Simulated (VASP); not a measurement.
# Li3Sb2Pt3 (R-3m) in VASP: single point with PBE

Aim: the single point of Li3Sb2Pt3 with PBE.

All numbers are computed with VASP 6.6.1; they aren't measurements. Logs are shortened: lines on timing, memory, paths and dates and some standing lists are left out, and cuts for length are marked.

## Step 1: The cell of the first run

It takes space group R-3m (No. 166, trigonal). The conventional cell has a = 9.316 Å, b = 9.316 Å, c = 12.262 Å, α = 90.00°, β = 90.00°, γ = 120.00°. Within 3.6 Å of Li (site symmetry 2/m) lie 2 Sb at 2.72 Å and 2 Pt at 3.38 Å. Within 3.2 Å of Sb (site symmetry 3m) lie 2 Pt at 2.45 to 2.47 Å and 3 Li at 2.72 Å. Pt (site symmetry -3m) has 2 Sb at 2.47 Å and 6 Li at 3.38 Å within 3.4 Å. Pt (site symmetry 3m) has 1 Pt at 2.42 Å and 1 Sb at 2.45 Å within 3.2 Å.

The cell was generated, and may not be a known phase.

## Step 2: Single point, PBE

The input, INCAR:

```
SYSTEM = Li3Sb2Pt3
PREC = Accurate ; ENCUT = 880
EDIFF = 1E-6 ; ISMEAR = 0
SIGMA = 0.1 ; LREAL = .False.
LASPH = .True. ; NELM = 120
ALGO = Normal ; ISIF = 2
LWAVE = .False. ; LCHARG = .False.
GGA = PE ; NBANDS = 56
GGA_COMPAT = .False.
```

The input, KPOINTS:

```
regular mesh
0
Gamma
  6 6 6
  0 0 0
```

The input, POSCAR:

```
Li3Sb2Pt3
1.0
    4.6580427275      2.6893222226      4.0873493102
   -4.6580427275      2.6893222226      4.0873493102
    0.0000000000     -5.3786444452      4.0873493102
Li Sb Pt
3 2 3
Direct
    0.5000000000      0.5000000000      0.0000000000
    0.0000000000      0.5000000000      0.5000000000
    0.5000000000      0.0000000000      0.5000000000
    0.7017330852      0.7017330852      0.7017330852
    0.2982669148      0.2982669148      0.2982669148
    0.5000000000      0.5000000000      0.5000000000
    0.0986821371      0.0986821371      0.0986821371
    0.9013178629      0.9013178629      0.9013178629
```

Potentials or basis: VASP PAW PBE potentials, release 64 (Li_sv, Sb_d_GW, Pt_sv_GW).

The run is started by

```
> cat potpaw_PBE.64/Li_sv/POTCAR potpaw_PBE.64/Sb_d_GW/POTCAR potpaw_PBE.64/Pt_sv_GW/POTCAR > POTCAR
> mpirun -np 1 vasp_std > vasp.out
```

OUTCAR:

```text
SYSTEM = Li3Sb2Pt3
   PREC = Accurate
   ENCUT = 880
   EDIFF = 1E-6
   ISMEAR = 0
   LREAL = .False.
   LASPH = .True.
   NELM = 120
   ISIF = 2
   GGA = PE

 ion  position               nearest neighbor table
   1  0.500  0.500  0.000-   4 2.72   5 2.72
   2  0.000  0.500  0.500-   4 2.72   5 2.72
   3  0.500  0.000  0.500-   4 2.72   5 2.72
   4  0.702  0.702  0.702-   8 2.45   6 2.47   1 2.72   2 2.72   3 2.72
   5  0.298  0.298  0.298-   7 2.45   6 2.47   1 2.72   2 2.72   3 2.72
   6  0.500  0.500  0.500-   4 2.47   5 2.47
   7  0.099  0.099  0.099-   8 2.42   5 2.45
   8  0.901  0.901  0.901-   7 2.42   4 2.45

  LATTYP: Found a trigonal (rhomboedric) cell.
 ALAT       =     6.7554600474
 COS(alpha) =     0.0491170247

  Lattice vectors:

 A1 = (   4.6580427275,   2.6893222226,   4.0873493102)
 A2 = (  -4.6580427275,   2.6893222226,   4.0873493102)
 A3 = (   0.0000000000,  -5.3786444452,   4.0873493102)

Analysis of symmetry for initial positions (statically):
=====================================================================
 Subroutine PRICEL returns:
 Original cell was already a primitive cell.

 Routine SETGRP: Setting up the symmetry group for a
 trigonal (rhombohedral) supercell.

 Subroutine GETGRP returns: Found 12 space group operations
 (whereof 12 operations were pure point group operations)
 out of a pool of 12 trial point group operations.

The static configuration has the point symmetry D_3d.

Analysis of symmetry for dynamics (positions and initial velocities):
=====================================================================
 Subroutine PRICEL returns:
 Original cell was already a primitive cell.

 Routine SETGRP: Setting up the symmetry group for a
 trigonal (rhombohedral) supercell.

 Subroutine GETGRP returns: Found 12 space group operations
 (whereof 12 operations were pure point group operations)
 out of a pool of 12 trial point group operations.

The dynamic configuration has the point symmetry D_3d.

 Subroutine INISYM returns: Found 12 space group operations
 (whereof 12 operations are pure point group operations),
 and found     1 'primitive' translations

----------------------------------------------------------------------------------------

                                     Primitive cell

  volume of cell :     307.2128

  direct lattice vectors                    reciprocal lattice vectors
[... 93 lines left out ...]
   ISPIN  =      1    spin polarized calculation?
   LNONCOLLINEAR =      F non collinear calculations
   LSORBIT =      F    spin-orbit coupling
   LASPH  =      T    aspherical Exc in radial PAW
   ENCUT  =  880.0 eV  64.68 Ry    8.04 a.u.  16.34 16.34 16.34*2*pi/ulx,y,z
   NELM   =    120;   NELMIN=  2; NELMDL= -5     # of ELM steps
   EDIFF  = 0.1E-05   stopping-criterion for ELM
   LREAL  =      F    real-space projection
[... 7 lines left out ...]
   TEBEG  =    0.0;   TEEND  =   0.0 temperature during run
   PSTRESS=    0.0 pullay stress
   NELECT =      93.0000    total number of electrons
   NUPDOWN=      -1.0000    fix difference up-down
   EMIN   =  10.00;   EMAX   =-10.00  energy-range for DOS
   EFERMI =   0.00;   METHOD = LEGACY
   ISMEAR =     0;   SIGMA  =   0.10  broadening in eV -4-tet -1-fermi 0-gaus
   EFERMI_NEDOS =   21; number of points for ismear=-14 and -15
   IALGO  =     38    algorithm
   IMIX   =      4    mixing-type and parameters
     AMIX     =   0.40;   BMIX     =  1.00
     AMIX_MAG =   1.60;   BMIX_MAG =  1.00
  volume/ion in A,a.u.               =      38.40       259.15
  Fermi-wavevector in a.u.,A,eV,Ry     =   1.099232  2.077247 16.440070  1.208311
  Thomas-Fermi vector in A             =   2.235623
   LORBIT       =      0    0 simple, 1 ext, 2 COOP (PROOUT), +10 PAW based schemes
   GGA     = PE    functional components
   LHFCALC =     F    Hartree Fock is set to
   AEXX    =    0.0000 exact exchange contribution
   IVDW    =     0    specifies the selected vdW correction
   LEPSILON=     F    determine dielectric tensor
   LRPA    =     F    only Hartree local field effects (RPA)
 non-spin polarized calculation
 Gauss-broadening in eV      SIGMA  =   0.10
  energy-cutoff  :      880.00
  volume of cell :      307.21
 maximum number of plane-waves:     18254
 NGX is ok and might be reduce to    70

 number of electron      92.9999995 magnetization

 Free energy of the ion-electron system (eV)
  ---------------------------------------------------
  ext. energy  EPLUGINS =         0.00000000
  ---------------------------------------------------
  free energy    TOTEN  =       -28.29221320 eV

  energy without entropy =      -28.27343399  energy(sigma->0) =      -28.28282360

 E-fermi :   0.0811     XC(G=0):  -6.9310

 val. band max:        0.0446942014   @ k =   0.5000  -0.0000   0.0000
 cond. band min:       0.0975452891   @ k =   0.3333   0.1667   0.0000
 fundamental gap:      0.0528510878
 Fermi energy:         0.0810708500

 k-point     1 :       0.0000    0.0000    0.0000
  band No.  band energies     occupation
      1     -97.4171      2.00000
      2     -97.0299      2.00000
      3     -96.9931      2.00000
      4     -52.0971      2.00000
      5     -52.0007      2.00000
      6     -51.5019      2.00000
[... 1405 lines left out ...]
     55       4.6370      0.00000
     56       4.9429      0.00000

 [... further k-points ...]
[... 5 lines left out ...]
  --------------------------------------------------------------------------------------
  -------------------------------------------------------------------------------------
  Total       -0.0612818     -0.0612818      0.1466160      0.0000000      0.0000000      0.0000000
  in kB       -0.3195971     -0.3195971      0.7646324      0.0000000      0.0000000      0.0000000
  external PRESSURE =       0.0418127 kB  Pullay stress =       0.0000000 kB

 VOLUME and BASIS-vectors are now :
 -----------------------------------------------------------------------------
  energy-cutoff  :      880.00
  volume of cell :      307.21
      direct lattice vectors                 reciprocal lattice vectors
     4.658042727  2.689322223  4.087349310     0.107341222  0.061973484  0.081552446
    -4.658042727  2.689322223  4.087349310    -0.107341222  0.061973484  0.081552446
     0.000000000 -5.378644445  4.087349310     0.000000000 -0.123946967  0.081552446

 POSITION                                       TOTAL-FORCE (eV/Angst)
 -----------------------------------------------------------------------------------
      0.00000      2.68932      4.08735        -0.000000      0.000000      0.000000
     -2.32902     -1.34466      4.08735        -0.000000      0.000000      0.000000
      2.32902     -1.34466      4.08735        -0.000000      0.000000      0.000000
      0.00000      0.00000      8.60468        -0.000000     -0.000000     -0.002885
      0.00000      0.00000      3.65736        -0.000000      0.000000      0.002885
      0.00000      0.00000      6.13102         0.000000      0.000000      0.000000
      0.00000      0.00000      1.21005        -0.000000     -0.000000      0.008145
      0.00000      0.00000     11.05200        -0.000000      0.000000     -0.008145
 -----------------------------------------------------------------------------------
    total drift:                               -0.000000     -0.000000      0.000000

  FREE ENERGIE OF THE ION-ELECTRON SYSTEM (eV)
  ---------------------------------------------------
  free  energy   TOTEN  =       -28.2922131988 eV

  energy  without entropy=      -28.2734339945  energy(sigma->0) =      -28.28282360
```

OSZICAR:

```text
N       E                     dE             d eps       ncg     rms          rms(c)
DAV:   1     0.174332485545E+04    0.17433E+04   -0.52269E+04  6280   0.147E+04
DAV:   2     0.300746326639E+03   -0.14426E+04   -0.14023E+04  6952   0.331E+03
DAV:   3     0.143532181589E+02   -0.28639E+03   -0.27652E+03  7160   0.527E+02
[... 13 lines left out ...]
DAV:  17    -0.282921970964E+02    0.93260E-03   -0.29343E-03  6104   0.281E-01    0.500E-01
DAV:  18    -0.282922191053E+02   -0.22009E-04   -0.38324E-04  6528   0.122E-01    0.306E-01
DAV:  19    -0.282922127834E+02    0.63219E-05   -0.13861E-04  6776   0.133E-01    0.969E-02
DAV:  20    -0.282922186697E+02   -0.58864E-05   -0.23824E-05  5328   0.365E-02    0.124E-01
DAV:  21    -0.282922141032E+02    0.45665E-05   -0.52357E-06  3480   0.246E-02    0.434E-02
DAV:  22    -0.282922131988E+02    0.90442E-06   -0.62222E-06  2912   0.288E-02
   1 F= -.28292213E+02 E0= -.28282824E+02  d E =-.187792E-01
```

stdout:

```text
POSCAR found type information on POSCAR LiSbPt
 POSCAR found :  3 types and       8 ions
 scaLAPACK will be used
 LDA part: xc-table for (Slater+PW92), standard interpolation
 POSCAR, INCAR and KPOINTS ok, starting setup
 FFT: planning ... GRIDC
 FFT: planning ... GRID_SOFT
 FFT: planning ... GRID
 WAVECAR not read
 entering main loop
```

Run time: 43 min. Hardware: 1 thread of Intel Xeon Platinum 8488C (Sapphire Rapids), shared host; peak memory 1.4 GiB.

Results:

```
Free energy            : -28.2922 eV
Pressure               : 0.0 GPa
Largest force          : 0.008 eV/Å
Band gap on the k mesh : zero (an odd number of electrons rules out a gap without spin polarisation)
```

Forces in eV/Å, atoms in the order of the input:
```
Li   0.000  0.000  0.000
Li   0.000  0.000  0.000
Li   0.000  0.000  0.000
Sb   0.000  0.000 -0.003
Sb   0.000  0.000  0.003
Pt   0.000  0.000  0.000
Pt   0.000  0.000  0.008
Pt   0.000  0.000 -0.008
```

Caveat: spin-orbit coupling is left out, which moves the levels of the heavy elements.

The gap in the log of VASP goes by the Fermi energy; the results here count the filled bands.